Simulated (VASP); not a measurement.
# SnSe2 in VASP: notebook

SnSe2 is run at these levels: PBE, PBEsol, LDA, r2SCAN; tasks: relaxation of cell and atoms.

Everything below comes from runs of VASP 6.6.1. Logs are shortened: lines on timing, memory, paths and dates and some standing lists are left out, and cuts for length are marked.

## (1) The cell of the first run

The cell holds a slab with vacuum, 3 atoms: a = 3.855 Å, b = 3.855 Å, c = 18.000 Å, α = 90.00°, β = 90.00°, γ = 120.00°.

## (2) Relaxation of cell and atoms, PBE

File INCAR:

```
SYSTEM = SnSe2
PREC = Accurate
ENCUT = 500
EDIFF = 1E-7
ISMEAR = -1
SIGMA = 0.02
LREAL = .FALSE.
LASPH = .TRUE.
NELM = 120
ALGO = Normal
ISIF = 3
LWAVE = .FALSE.
LCHARG = .FALSE.
LDIPOL = .TRUE.
IDIPOL = 3
DIPOL = 0.5 0.5 0.500
GGA = PE
IBRION = 2
NSW = 80
EDIFFG = -0.005
GGA_COMPAT = .FALSE.
NELMIN = 4
NELMDL = -8
LATTICE_CONSTRAINTS = .TRUE. .TRUE. .FALSE.
```

File KPOINTS:

```
Automatic mesh
0
G
  12 12 1
  0 0 0
```

File POSCAR:

```
SnSe2
1.0
    3.8545658600      0.0000000000      0.0000000000
   -1.9272829300      3.3381519553      0.0000000000
    0.0000000000      0.0000000000     18.0000000000
Sn Se
1 2
Direct
    0.0000000000      0.0000000000      0.5000000000
    0.3333333333      0.6666666667      0.5870142606
    0.6666666667      0.3333333333      0.4129857394
```

Potentials or basis: VASP PAW PBE potentials, release 64 (Sn_d, Se).

Launch:

```bash
$ cat potpaw_PBE.64/Sn_d/POTCAR potpaw_PBE.64/Se/POTCAR > POTCAR
$ mpirun -np 1 vasp_std > vasp.out
```

OUTCAR:

```text
SYSTEM = SnSe2
   PREC = Accurate
   ENCUT = 500
   EDIFF = 1E-7
   ISMEAR = -1
   LREAL = .FALSE.
   LASPH = .TRUE.
   NELM = 120
   ISIF = 3
   GGA = PE
   IBRION = 2
   NSW = 80
   EDIFFG = -0.005
   NELMIN = 4
   NELMDL = -8

 ion  position               nearest neighbor table
   1  0.000  0.000  0.500-   2 2.72   3 2.72   2 2.72   3 2.72   3 2.72   2 2.72
   2  0.333  0.667  0.587-   1 2.72   1 2.72   1 2.72
   3  0.667  0.333  0.413-   1 2.72   1 2.72   1 2.72

  LATTYP: Found a hexagonal cell.
 ALAT       =     3.8545658600
 C/A-ratio  =     4.6697865995

  Lattice vectors:

 A1 = (   3.8545658600,   0.0000000000,   0.0000000000)
 A2 = (  -1.9272829300,   3.3381519553,   0.0000000000)
 A3 = (   0.0000000000,   0.0000000000,  18.0000000000)

Analysis of symmetry for initial positions (statically):
=====================================================================
 Subroutine PRICEL returns:
 Original cell was already a primitive cell.

 Routine SETGRP: Setting up the symmetry group for a
 hexagonal supercell.

 Subroutine GETGRP returns: Found 12 space group operations
 (whereof 12 operations were pure point group operations)
 out of a pool of 24 trial point group operations.

The static configuration has the point symmetry D_3d.

Analysis of symmetry for dynamics (positions and initial velocities):
=====================================================================
 Subroutine PRICEL returns:
 Original cell was already a primitive cell.

 Routine SETGRP: Setting up the symmetry group for a
 hexagonal supercell.

 Subroutine GETGRP returns: Found 12 space group operations
 (whereof 12 operations were pure point group operations)
 out of a pool of 24 trial point group operations.

The dynamic configuration has the point symmetry D_3d.

 Subroutine INISYM returns: Found 12 space group operations
 (whereof 12 operations are pure point group operations),
 and found     1 'primitive' translations

----------------------------------------------------------------------------------------

                                     Primitive cell

  volume of cell :     231.6083

  direct lattice vectors                    reciprocal lattice vectors
     3.854565860  0.000000000  0.000000000     0.259432589  0.149783475  0.000000000
    -1.927282930  3.338151955  0.000000000     0.000000000  0.299566950  0.000000000
     0.000000000  0.000000000 18.000000000     0.000000000  0.000000000  0.055555556

  length of vectors
     3.854565860  3.854565860 18.000000000     0.299566950  0.299566950  0.055555556

  position of ions in fractional coordinates (direct lattice)
     0.000000000  0.000000000  0.500000000
     0.333333333  0.666666667  0.587014261
     0.666666667  0.333333333  0.412985739

  ion indices of the primitive-cell ions
   primitive index   ion index
                 1           1
                 2           2
                 3           3

----------------------------------------------------------------------------------------

 KPOINTS: Automatic mesh

Automatic generation of k-mesh.
 Grid dimensions read from file:
 generate k-points for:   12   12    1

 Generating k-lattice:

  Cartesian coordinates                     Fractional coordinates (reciprocal lattice)
     0.021619382  0.012481956  0.000000000     0.083333333 -0.000000000  0.000000000
     0.000000000  0.024963913  0.000000000     0.000000000  0.083333333  0.000000000
     0.000000000  0.000000000  0.055555556     0.000000000  0.000000000  1.000000000

  Length of vectors
     0.024963913  0.024963913  0.055555556

  Shift w.r.t. Gamma in fractional coordinates (k-lattice)
     0.000000000  0.000000000  0.000000000

 Subroutine IBZKPT returns following result:
 ===========================================

 Found     19 irreducible k-points:

 Following reciprocal coordinates:
            Coordinates               Weight
  0.000000  0.000000  0.000000      1.000000
  0.083333  0.000000  0.000000      6.000000
  0.166667  0.000000  0.000000      6.000000
  0.250000  0.000000  0.000000      6.000000
  0.333333  0.000000  0.000000      6.000000
  0.416667  0.000000  0.000000      6.000000
[... 11 lines left out ...]
  0.333333  0.250000  0.000000     12.000000
  0.333333  0.333333  0.000000      2.000000
   k-points           NKPTS =     19   k-points in BZ     NKDIM =     19   number of bands    NBANDS=     17
   number of dos      NEDOS =    301   number of ions     NIONS =      3
   total plane-waves  NPLWV = 109760
   dimension x,y,z NGX =    28 NGY =   28 NGZ =  140
   dimension x,y,z NGXF=    56 NGYF=   56 NGZF=  280
   ions per type =               1   2
   NGX,Y,Z   is equivalent  to a cutoff of  12.08, 12.08, 12.93 a.u.
   NGXF,Y,Z  is equivalent  to a cutoff of  24.15, 24.15, 25.86 a.u.
 SYSTEM =  SnSe2
   PREC   = accura    normal or accurate (medium, high low for compatibility)
   ISTART =      0    job   : 0-new  1-cont  2-samecut
   ICHARG =      2    charge: 1-file 2-atom 10-const
   ISPIN  =      1    spin polarized calculation?
   LNONCOLLINEAR =      F non collinear calculations
   LSORBIT =      F    spin-orbit coupling
   LASPH  =      T    aspherical Exc in radial PAW
   ENCUT  =  500.0 eV  36.75 Ry    6.06 a.u.   7.03  7.03 32.82*2*pi/ulx,y,z
   NELM   =    120;   NELMIN=  4; NELMDL= -8     # of ELM steps
   EDIFF  = 0.1E-06   stopping-criterion for ELM
   LREAL  =      F    real-space projection
   EDIFFG = -.5E-02   stopping-criterion for IOM
   NSW    =     80    number of steps for IOM
   IBRION =      2    ionic relax: 0-MD 1-quasi-New 2-CG
   NFREE  =      1    steps in history (QN), initial steepest desc. (CG)
   ISIF   =      3    stress and relaxation
   ISYM   =      2    0-nonsym 1-usesym 2-fastsym
   POTIM  = 0.5000    time-step for ionic-motion
   TEBEG  =    0.0;   TEEND  =   0.0 temperature during run
   PSTRESS=    0.0 pullay stress
   NELECT =      26.0000    total number of electrons
   NUPDOWN=      -1.0000    fix difference up-down
   EMIN   =  10.00;   EMAX   =-10.00  energy-range for DOS
   EFERMI =   0.00;   METHOD = LEGACY
   ISMEAR =    -1;   SIGMA  =   0.02  broadening in eV -4-tet -1-fermi 0-gaus
   EFERMI_NEDOS =   21; number of points for ismear=-14 and -15
   IALGO  =     38    algorithm
   IMIX   =      4    mixing-type and parameters
     AMIX     =   0.40;   BMIX     =  1.00
     AMIX_MAG =   1.60;   BMIX_MAG =  1.00
  volume/ion in A,a.u.               =      77.20       520.99
  Fermi-wavevector in a.u.,A,eV,Ry     =   0.789735  1.492382  8.485695  0.623681
  Thomas-Fermi vector in A             =   1.894936
   LORBIT       =      0    0 simple, 1 ext, 2 COOP (PROOUT), +10 PAW based schemes
   GGA     = PE    functional components
   LHFCALC =     F    Hartree Fock is set to
   AEXX    =    0.0000 exact exchange contribution
   IVDW    =     0    specifies the selected vdW correction
   LEPSILON=     F    determine dielectric tensor
   LRPA    =     F    only Hartree local field effects (RPA)
 conjugate gradient relaxation of ions
 non-spin polarized calculation
  energy-cutoff  :      500.00
  volume of cell :      231.61
 maximum number of plane-waves:      5911
   NGX = 15   NGY = 15   NGZ = 65

--------------------------------------- Ionic step        1  -------------------------------------------

 number of electron      26.0000006 magnetization

 Free energy of the ion-electron system (eV)
  ---------------------------------------------------
  ext. energy  EPLUGINS =         0.00000000
  ---------------------------------------------------
  free energy    TOTEN  =       -11.85170833 eV

  energy without entropy =      -11.85170833  energy(sigma->0) =      -11.85170833

------------------------ aborting loop because EDIFF is reached ----------------------------------------

  FORCE on cell =-STRESS in cart. coord.  units (eV):
  Direction    XX          YY          ZZ          XY          YZ          ZX
  --------------------------------------------------------------------------------------
  -------------------------------------------------------------------------------------
  Total        0.6441036      0.6441036      1.0102615     -0.0000000      0.0000000     -0.0000000
  in kB        4.4556621      4.4556621      6.9886020     -0.0000000      0.0000000     -0.0000000
  external PRESSURE =       5.2999754 kB  Pullay stress =       0.0000000 kB
[... 18 lines left out ...]
  FREE ENERGIE OF THE ION-ELECTRON SYSTEM (eV)
  ---------------------------------------------------
  free  energy   TOTEN  =       -11.8517083291 eV

  energy  without entropy=      -11.8517083290  energy(sigma->0) =      -11.85170833

 dipolmoment           0.000000      0.000000      0.000000 electrons x Angstroem

--------------------------------------- Ionic step        2  -------------------------------------------

 number of electron      25.9999999 magnetization

------------------------ aborting loop because EDIFF is reached ----------------------------------------
[... 106 lines left out ...]
--------------------------------------- Ionic step        5  -------------------------------------------

 number of electron      26.0000006 magnetization

 dipolmoment           0.000000      0.000000     -0.000000 electrons x Angstroem

 Free energy of the ion-electron system (eV)
  ---------------------------------------------------
  ext. energy  EPLUGINS =         0.00000000
  ---------------------------------------------------
  free energy    TOTEN  =       -11.86370400 eV

  energy without entropy =      -11.86370400  energy(sigma->0) =      -11.86370400

 E-fermi :  -2.3037     XC(G=0):  -3.7700

 val. band max:       -2.7149951449   @ k =   0.1667   0.0000   0.0000
 cond. band min:      -1.9233958519   @ k =   0.5000   0.0000   0.0000
 fundamental gap:      0.7915992929
 Fermi energy:        -2.3037095889

 k-point     1 :       0.0000    0.0000    0.0000
  band No.  band energies     occupation
      1     -23.8190      2.00000
      2     -23.8190      2.00000
      3     -23.7859      2.00000
      4     -23.7769      2.00000
      5     -23.7769      2.00000
      6     -16.0323      2.00000
[... 359 lines left out ...]
      6     -14.2657      2.00000
[... 9 lines left out ...]
     16       2.5516      0.00000
     17       3.8199      0.00000

------------------------ aborting loop because EDIFF is reached ----------------------------------------

 vacuum level on the upper side and lower side of the slab       (xc-potential included)        -0.096        -0.096

  FORCE on cell =-STRESS in cart. coord.  units (eV):
  Direction    XX          YY          ZZ          XY          YZ          ZX
  --------------------------------------------------------------------------------------
  -------------------------------------------------------------------------------------
  Total        0.0090197      0.0090197     -0.0085924     -0.0000000      0.0000000      0.0000000
  in kB        0.0619552      0.0619552     -0.0590197     -0.0000000      0.0000000      0.0000000
  external PRESSURE =       0.0216302 kB  Pullay stress =       0.0000000 kB
[... 18 lines left out ...]
  FREE ENERGIE OF THE ION-ELECTRON SYSTEM (eV)
  ---------------------------------------------------
  free  energy   TOTEN  =       -11.8637040016 eV

  energy  without entropy=      -11.8637040014  energy(sigma->0) =      -11.86370400

 reached required accuracy - stopping structural energy minimisation

 vacuum level on the upper side and lower side of the slab         3.275         3.275
```

It took 5.4 min on 1 thread of Intel Xeon Platinum 8488C (Sapphire Rapids), shared host; peak memory 0.36 GiB.

Results:

```yaml
Free_energy: -11.8637 eV
Relaxed_cell: a = 3.868 Å, b = 3.868 Å, c = 18.000 Å, α = 90.00°, β = 90.00°, γ = 120.00°
Space_group_after_relaxing_to_0.1_Å: P-3m1 (No. 164)
Energy_gained_by_relaxing: 4.0 meV/atom
Ionic_steps: 5
Band_gap_on_the_k_mesh: 0.79 eV (least direct gap 1.10 eV)
```

Step by step:
```
step  energy change (eV)  largest force (eV/Å)  pressure (GPa)  volume (Å³)
   1              0.0000                0.3263            0.53       231.61
   2             -0.0091                0.0544           -0.11       236.43
   3             -0.0095                0.1014            0.00       235.55
   4             -0.0109                0.0681            0.00       234.78
   5             -0.0120                0.0010            0.00       233.25
```

Final structure:
```
Sn Se
1.0
     3.86823    0.00000    0.00000
    -1.93411    3.34998    0.00000
     0.00000    0.00000   18.00000
Sn Se
1 2
Direct
  0.00000 0.00000 0.50000
  0.33333 0.66667 0.58869
  0.66667 0.33333 0.41131
```

Levels at points of the mesh, in eV from the valence-band top:
```tsv
k point	band 9	band 10	band 11	band 12	band 13	band 14	band 15	band 16	band 17
(0.00, 0.00, 0.00)	-1.03	-0.45	-0.45	-0.07	-0.07	1.51	3.06	4.58	4.58
(0.50, 0.00, 0.00)	-4.22	-2.19	-2.14	-0.65	-0.31	0.79	4.09	5.43	5.72
```

Caveat: the relaxation moved the vacuum too, so the length across it says nothing of the material; semilocal functionals underestimate gaps, and a narrow one can read as zero; spin-orbit coupling is left out, which moves the levels of the heavy elements.

## (3) Relaxation of cell and atoms, PBEsol

This run uses another cell than the first one.

File INCAR:

```
ALGO = Normal
DIPOL = 0.5 0.5 0.299
EDIFF = 1E-7
EDIFFG = -0.005
ENCUT = 500
GGA = PS
GGA_COMPAT = F
IBRION = 2
IDIPOL = 3
ISIF = 3
ISMEAR = -1
LASPH = T
LATTICE_CONSTRAINTS = .TRUE. .TRUE. .FALSE.
LCHARG = F
LDIPOL = T
LREAL = F
LWAVE = F
NELM = 120
NELMDL = -8
NELMIN = 4
NSW = 80
PREC = Accurate
SIGMA = 0.02
```

File KPOINTS:

```
k-points
0
Gamma
  12 12 1
```

File POSCAR:

```
SnSe2
1.0
    3.8662230670      0.0000000000      0.0000000000
   -1.9331115335      3.3482473927      0.0000000000
    0.0000000000      0.0000000000     30.0650267632
Sn Se
1 2
Direct
    0.0000000000      0.0000000000      0.2993511388
    0.3333333333      0.6666666667      0.3524377658
    0.6666666667      0.3333333333      0.2462645118
```

Potentials or basis: VASP PAW PBE potentials, release 64 (Sn_d, Se).

Launch:

```bash
$ cat potpaw_PBE.64/Sn_d/POTCAR potpaw_PBE.64/Se/POTCAR > POTCAR
$ mpirun -np 1 vasp_std > vasp.out
```

Wall time 9.9 min (1 thread of Intel Xeon Platinum 8488C (Sapphire Rapids), shared host); peak memory 0.51 GiB.

Results (log left out):

| Quantity | Value |
| --- | --- |
| Free energy | -12.9265 eV |
| Relaxed cell | a = 3.803 Å, b = 3.803 Å, c = 30.065 Å, α = 90.00°, β = 90.00°, γ = 120.00° |
| Space group after relaxing (to 0.1 Å) | P-3m1 (No. 164) |
| Energy gained by relaxing | 8.0 meV/atom |
| Ionic steps | 8 |
| Band gap on the k mesh | 0.75 eV (least direct gap 1.10 eV) |

The path:
```csv
step,energy change (eV),largest force (eV/Å),pressure (GPa),volume (Å³)
1,0.0000,0.2608,-0.48,389.19
2,-0.0212,0.1159,0.18,372.86
3,-0.0241,0.0147,0.00,376.90
4,-0.0240,0.0087,-0.01,377.15
5,-0.0241,0.0043,-0.01,377.04
6,-0.0241,0.0043,-0.01,376.84
7,-0.0241,0.0049,0.01,376.47
8,-0.0241,0.0013,0.00,376.61
```

Final structure:
```
CELL_PARAMETERS angstrom
3.80322 0.00000 0.00000
-1.90161 3.29369 0.00000
0.00000 0.00000 30.06503
ATOMIC_POSITIONS crystal
Sn 0.00000 0.00000 0.29935
Se 0.33333 0.66667 0.35219
Se 0.66667 0.33333 0.24652
```

Levels at points of the mesh, in eV from the valence-band top:
| k point | band 10 | band 11 | band 12 | band 13 | band 14 | band 15 | band 16 | band 17 |
| --- | --- | --- | --- | --- | --- | --- | --- | --- |
| (0.00, 0.00, 0.00) | -0.47 | -0.47 | -0.07 | -0.07 | 1.63 | 3.04 | 4.61 | 4.61 |
| (0.50, 0.00, 0.00) | -2.40 | -2.27 | -0.78 | -0.35 | 0.75 | 4.02 | 5.34 | 5.51 |

Caveat: the relaxation moved the vacuum too, so the length across it says nothing of the material; semilocal functionals underestimate gaps, and a narrow one can read as zero; the PAW data sets were made with another functional, which shifts forces and pressure a little; spin-orbit coupling is left out, which moves the levels of the heavy elements.

[end of part 1 of 2]
